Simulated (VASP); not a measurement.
# MgI2 in VASP: single point with PBE+D4

Aim: the single point of MgI2 with PBE+D4.

Everything below comes from runs of VASP 6.6.1. Logs are shortened: lines on timing, memory, paths and dates and some standing lists are left out, and cuts for length are marked.

**1. The cell of the first run**

The cell holds a sheet with vacuum, 3 atoms: a = 4.136 Å, b = 4.136 Å, c = 30.600 Å, α = 90.00°, β = 90.00°, γ = 120.00°.

**2. Single point, PBE+D4**

File INCAR:

```
PREC = Accurate ; ENCUT = 520
EDIFF = 1E-6 ; ISMEAR = 0
SIGMA = 0.03 ; LREAL = False
LASPH = True ; NELM = 120
ALGO = Normal ; ISIF = 2
LWAVE = False ; LCHARG = False
LDIPOL = True ; IDIPOL = 3
DIPOL = 0.5 0.5 0.284 ; GGA = PE
IVDW = 13 ; NBANDS = 15
GGA_COMPAT = False ; NELMDL = -8
```

File KPOINTS:

```
regular mesh
0
Gamma
  12 12 1
```

File POSCAR:

```
MgI2
1.0
    4.1362846818      0.0000000000      0.0000000000
   -2.0681423409      3.5821276117      0.0000000000
    0.0000000000      0.0000000000     30.5999999982
I Mg
2 1
Direct
    0.3333333333      0.6666666667      0.2295063896
    0.6666666667      0.3333333333      0.3391210614
    0.0000000000      0.0000000000      0.2843137255
```

Potentials or basis: VASP PAW PBE potentials, release 64 (I, Mg).

Command:

```console
$ cat potpaw_PBE.64/I/POTCAR potpaw_PBE.64/Mg/POTCAR > POTCAR
$ mpirun -np 1 vasp_std > vasp.out
```

OUTCAR:

```text
PREC = Accurate
   ENCUT = 520
   EDIFF = 1E-6
   ISMEAR = 0
   LREAL = False
   LASPH = True
   NELM = 120
   ISIF = 2
   GGA = PE
   IVDW = 13
   NELMDL = -8

 ion  position               nearest neighbor table
   1  0.333  0.667  0.230-   3 2.92   3 2.92   3 2.92
   2  0.667  0.333  0.339-   3 2.92   3 2.92   3 2.92
   3  0.000  0.000  0.284-   1 2.92   2 2.92   1 2.92   2 2.92   2 2.92   1 2.92

  LATTYP: Found a hexagonal cell.
 ALAT       =     4.1362846818
 C/A-ratio  =     7.3979434087

  Lattice vectors:

 A1 = (   4.1362846818,   0.0000000000,   0.0000000000)
 A2 = (  -2.0681423409,   3.5821276117,   0.0000000000)
 A3 = (   0.0000000000,   0.0000000000,  30.5999999982)

Analysis of symmetry for initial positions (statically):
=====================================================================
 Subroutine PRICEL returns:
 Original cell was already a primitive cell.

 Routine SETGRP: Setting up the symmetry group for a
 hexagonal supercell.

 Subroutine GETGRP returns: Found 12 space group operations
 (whereof  6 operations were pure point group operations)
 out of a pool of 24 trial point group operations.

The static configuration has the point symmetry C_3v.
 The point group associated with its full space group is D_3d.

Analysis of symmetry for dynamics (positions and initial velocities):
=====================================================================
 Subroutine PRICEL returns:
 Original cell was already a primitive cell.

 Routine SETGRP: Setting up the symmetry group for a
 hexagonal supercell.

 Subroutine GETGRP returns: Found 12 space group operations
 (whereof  6 operations were pure point group operations)
 out of a pool of 24 trial point group operations.

The dynamic configuration has the point symmetry C_3v.
 The point group associated with its full space group is D_3d.

 Subroutine INISYM returns: Found 12 space group operations
 (whereof  6 operations are pure point group operations),
 and found     1 'primitive' translations

----------------------------------------------------------------------------------------

                                     Primitive cell

  volume of cell :     453.3910

  direct lattice vectors                    reciprocal lattice vectors
     4.136284682  0.000000000  0.000000000     0.241762857  0.139581850  0.000000000
    -2.068142341  3.582127612  0.000000000     0.000000000  0.279163701  0.000000000
     0.000000000  0.000000000 30.599999998     0.000000000  0.000000000  0.032679739

  length of vectors
     4.136284682  4.136284682 30.599999998     0.279163701  0.279163701  0.032679739

  position of ions in fractional coordinates (direct lattice)
     0.333333333  0.666666667  0.229506390
     0.666666667  0.333333333  0.339121061
     0.000000000  0.000000000  0.284313725

  ion indices of the primitive-cell ions
   primitive index   ion index
                 1           1
                 2           2
                 3           3

----------------------------------------------------------------------------------------

 KPOINTS: regular mesh

Automatic generation of k-mesh.
 Grid dimensions read from file:
 generate k-points for:   12   12    1

 Generating k-lattice:

  Cartesian coordinates                     Fractional coordinates (reciprocal lattice)
     0.020146905  0.011631821  0.000000000     0.083333333  0.000000000  0.000000000
     0.000000000  0.023263642  0.000000000     0.000000000  0.083333333  0.000000000
     0.000000000  0.000000000  0.032679739     0.000000000  0.000000000  1.000000000

  Length of vectors
     0.023263642  0.023263642  0.032679739

  Shift w.r.t. Gamma in fractional coordinates (k-lattice)
     0.000000000  0.000000000  0.000000000

 Subroutine IBZKPT returns following result:
 ===========================================

 Found     19 irreducible k-points:

 Following reciprocal coordinates:
            Coordinates               Weight
  0.000000  0.000000  0.000000      1.000000
  0.083333  0.000000  0.000000      6.000000
  0.166667  0.000000  0.000000      6.000000
  0.250000 -0.000000  0.000000      6.000000
  0.333333  0.000000  0.000000      6.000000
  0.416667 -0.000000  0.000000      6.000000
[... 11 lines left out ...]
  0.333333  0.250000  0.000000     12.000000
  0.333333  0.333333  0.000000      2.000000
   k-points           NKPTS =     19   k-points in BZ     NKDIM =     19   number of bands    NBANDS=     15
   number of dos      NEDOS =    301   number of ions     NIONS =      3
   total plane-waves  NPLWV = 245760
   dimension x,y,z NGX =    32 NGY =   32 NGZ =  240
   dimension x,y,z NGXF=    64 NGYF=   64 NGZF=  480
   ions per type =               2   1
   NGX,Y,Z   is equivalent  to a cutoff of  12.86, 12.86, 13.04 a.u.
   NGXF,Y,Z  is equivalent  to a cutoff of  25.72, 25.72, 26.08 a.u.
 SYSTEM =  unknown system
   PREC   = accura    normal or accurate (medium, high low for compatibility)
   ISTART =      0    job   : 0-new  1-cont  2-samecut
   ICHARG =      2    charge: 1-file 2-atom 10-const
   ISPIN  =      1    spin polarized calculation?
   LNONCOLLINEAR =      F non collinear calculations
   LSORBIT =      F    spin-orbit coupling
   LASPH  =      T    aspherical Exc in radial PAW
   ENCUT  =  520.0 eV  38.22 Ry    6.18 a.u.   7.69  7.69 56.90*2*pi/ulx,y,z
   NELM   =    120;   NELMIN=  2; NELMDL= -8     # of ELM steps
   EDIFF  = 0.1E-05   stopping-criterion for ELM
   LREAL  =      F    real-space projection
   EDIFFG = 0.1E-04   stopping-criterion for IOM
   NSW    =      0    number of steps for IOM
   IBRION =     -1    ionic relax: 0-MD 1-quasi-New 2-CG
   NFREE  =      0    steps in history (QN), initial steepest desc. (CG)
   ISIF   =      2    stress and relaxation
   ISYM   =      2    0-nonsym 1-usesym 2-fastsym
   POTIM  = 0.5000    time-step for ionic-motion
   TEBEG  =    0.0;   TEEND  =   0.0 temperature during run
   PSTRESS=    0.0 pullay stress
   NELECT =      16.0000    total number of electrons
   NUPDOWN=      -1.0000    fix difference up-down
   EMIN   =  10.00;   EMAX   =-10.00  energy-range for DOS
   EFERMI =   0.00;   METHOD = LEGACY
   ISMEAR =     0;   SIGMA  =   0.03  broadening in eV -4-tet -1-fermi 0-gaus
   EFERMI_NEDOS =   21; number of points for ismear=-14 and -15
   IALGO  =     38    algorithm
   IMIX   =      4    mixing-type and parameters
     AMIX     =   0.40;   BMIX     =  1.00
     AMIX_MAG =   1.60;   BMIX_MAG =  1.00
  volume/ion in A,a.u.               =     151.13      1019.88
  Fermi-wavevector in a.u.,A,eV,Ry     =   0.536979  1.014743  3.923190  0.288346
  Thomas-Fermi vector in A             =   1.562545
   LORBIT       =      0    0 simple, 1 ext, 2 COOP (PROOUT), +10 PAW based schemes
   GGA     = PE    functional components
   LHFCALC =     F    Hartree Fock is set to
   AEXX    =    0.0000 exact exchange contribution
   IVDW    =    13    specifies the selected vdW correction
   LEPSILON=     F    determine dielectric tensor
   LRPA    =     F    only Hartree local field effects (RPA)
 non-spin polarized calculation
 Gauss-broadening in eV      SIGMA  =   0.03
  energy-cutoff  :      520.00
  volume of cell :      453.39
 maximum number of plane-waves:     12287
 NGX is ok and might be reduce to    32

 dipolmoment           0.000000      0.000000     -0.000001 electrons x Angstroem

 number of electron      16.0000001 magnetization

 dipolmoment           0.000000      0.000000      0.000003 electrons x Angstroem

 Free energy of the ion-electron system (eV)
  ---------------------------------------------------
  ext. energy  EPLUGINS =         0.00000000
  ---------------------------------------------------
  free energy    TOTEN  =        -7.72270386 eV

  energy without entropy =       -7.72270386  energy(sigma->0) =       -7.72270386

 E-fermi :  -4.2906     XC(G=0):  -2.1763

 val. band max:       -4.4147192665   @ k =   0.0000   0.0000   0.0000
 cond. band min:      -0.7823703605   @ k =   0.5000  -0.0000   0.0000
 fundamental gap:      3.6323489059
 Fermi energy:        -4.2905847448

 k-point     1 :       0.0000    0.0000    0.0000
  band No.  band energies     occupation
      1     -16.3299      2.00000
      2     -15.8019      2.00000
      3      -7.4714      2.00000
      4      -5.1353      2.00000
      5      -4.6898      2.00000
      6      -4.6898      2.00000
      7      -4.4147      2.00000
      8      -4.4147      2.00000
      9      -0.3354      0.00000
     10       0.5183      0.00000
     11       1.5422      0.00000
     12       1.6039      0.00000
     13       2.0156      0.00000
     14       2.2924      0.00000
     15       2.3305      0.00000

 k-point     2 :       0.0833    0.0000    0.0000
  band No.  band energies     occupation
      1     -16.2941      2.00000
      2     -15.7792      2.00000
      3      -7.4376      2.00000
      4      -5.2087      2.00000
      5      -4.9053      2.00000
      6      -4.7809      2.00000
      7      -4.6593      2.00000
      8      -4.4308      2.00000
      9      -0.0790      0.00000
     10       0.8161      0.00000
     11       1.5722      0.00000
     12       1.5847      0.00000
     13       2.0423      0.00000
     14       2.2866      0.00000
     15       2.3578      0.00000

 k-point     3 :       0.1667    0.0000    0.0000
  band No.  band energies     occupation
      1     -16.1919      2.00000
      2     -15.7169      2.00000
      3      -7.3572      2.00000
      4      -5.7546      2.00000
      5      -5.2180      2.00000
      6      -4.9897      2.00000
      7      -4.9860      2.00000
      8      -4.5048      2.00000
      9       0.3160      0.00000
     10       1.0592      0.00000
     11       1.6606      0.00000
     12       1.7588      0.00000
     13       2.2504      0.00000
     14       2.4343      0.00000
     15       2.6159      0.00000

 k-point     4 :       0.2500   -0.0000    0.0000
  band No.  band energies     occupation
      1     -16.0403      2.00000
      2     -15.6325      2.00000
      3      -7.3223      2.00000
      4      -6.4468      2.00000
      5      -5.7293      2.00000
      6      -5.2167      2.00000
      7      -4.9973      2.00000
      8      -4.6279      2.00000
      9       0.1155      0.00000
     10       1.0917      0.00000
     11       1.6626      0.00000
     12       2.2539      0.00000
     13       2.5019      0.00000
     14       2.7091      0.00000
     15       2.9718      0.00000
[... 217 lines left out ...]
 k-point    17 :       0.2500    0.2500    0.0000
  band No.  band energies     occupation
      1     -15.6705      2.00000
      2     -15.4871      2.00000
      3      -7.5957      2.00000
      4      -6.9931      2.00000
      5      -6.4854      2.00000
      6      -5.8666      2.00000
      7      -5.4677      2.00000
      8      -4.9818      2.00000
      9       0.1072      0.00000
     10       1.5906      0.00000
     11       2.3419      0.00000
     12       2.9333      0.00000
     13       3.1113      0.00000
     14       3.3786      0.00000
     15       3.4118      0.00000

 k-point    18 :       0.3333    0.2500    0.0000
  band No.  band energies     occupation
      1     -15.5727      2.00000
      2     -15.4835      2.00000
      3      -7.6513      2.00000
      4      -7.0098      2.00000
      5      -6.6705      2.00000
      6      -6.1567      2.00000
      7      -5.3449      2.00000
      8      -5.0935      2.00000
      9      -0.0041      0.00000
     10       1.8193      0.00000
     11       2.1575      0.00000
     12       2.8720      0.00000
     13       3.2810      0.00000
     14       3.9548      0.00000
     15       3.9790      0.00000

 k-point    19 :       0.3333    0.3333    0.0000
  band No.  band energies     occupation
      1     -15.5095      2.00000
      2     -15.5095      2.00000
      3      -7.5754      2.00000
      4      -6.8863      2.00000
      5      -6.8863      2.00000
      6      -6.3920      2.00000
      7      -5.2172      2.00000
      8      -5.2172      2.00000
      9       0.0096      0.00000
     10       1.9937      0.00000
     11       1.9937      0.00000
     12       3.6065      0.00000
     13       3.6161      0.00000
     14       3.9888      0.00000
     15       3.9888      0.00000

------------------------ aborting loop because EDIFF is reached ----------------------------------------

 vacuum level on the upper side and lower side of the slab       (xc-potential included)        -0.006        -0.006

  DFT-D4 for vdW energy calculation

  Edisp (eV):   -0.68574

  FORCE on cell =-STRESS in cart. coord.  units (eV):
  Direction    XX          YY          ZZ          XY          YZ          ZX
  --------------------------------------------------------------------------------------
  -------------------------------------------------------------------------------------
  Total      -0.04511    -0.04511    -0.03653     0.00000     0.00000     0.00000
  in kB      -0.15941    -0.15941    -0.12909     0.00000     0.00000     0.00000
  external pressure =       -0.15 kB  Pullay stress =        0.00 kB

 VOLUME and BASIS-vectors are now :
 -----------------------------------------------------------------------------
  energy-cutoff  :      520.00
  volume of cell :      453.39
      direct lattice vectors                 reciprocal lattice vectors
     4.136284682  0.000000000  0.000000000     0.241762857  0.139581850  0.000000000
    -2.068142341  3.582127612  0.000000000     0.000000000  0.279163701  0.000000000
     0.000000000  0.000000000 30.599999998     0.000000000  0.000000000  0.032679739

 POSITION                                       TOTAL-FORCE (eV/Angst)
 -----------------------------------------------------------------------------------
     -0.00000      2.38809      7.02290        -0.000000      0.000000      0.011955
      2.06814      1.19404     10.37710         0.000000     -0.000000     -0.011955
      0.00000      0.00000      8.70000         0.000000     -0.000000     -0.000000
 -----------------------------------------------------------------------------------
    total drift:                                0.000000     -0.000000      0.000016

  FREE ENERGIE OF THE ION-ELECTRON SYSTEM (eV)
  ---------------------------------------------------
  free  energy   TOTEN  =        -8.4084445062 eV

  energy  without entropy=       -8.4084445062  energy(sigma->0) =       -8.40844451

 vacuum level on the upper side and lower side of the slab         1.935         1.935
```

It took 4.5 min on 1 thread of Intel Xeon 8481C, shared host; peak memory 0.58 GiB.

Results:

```yaml
Free_energy: -8.4084 eV
Largest_force: 0.012 eV/Å
Band_gap_on_the_k_mesh: 3.63 eV (least direct gap 4.08 eV)
Dispersion_energy_per_atom: -0.229 eV
```

Forces on the atoms (eV/Å):
```
I    0.000  0.000  0.012
I    0.000  0.000 -0.012
Mg   0.000  0.000  0.000
```

Caveat: spin-orbit coupling is left out, which moves the levels of the heavy elements.
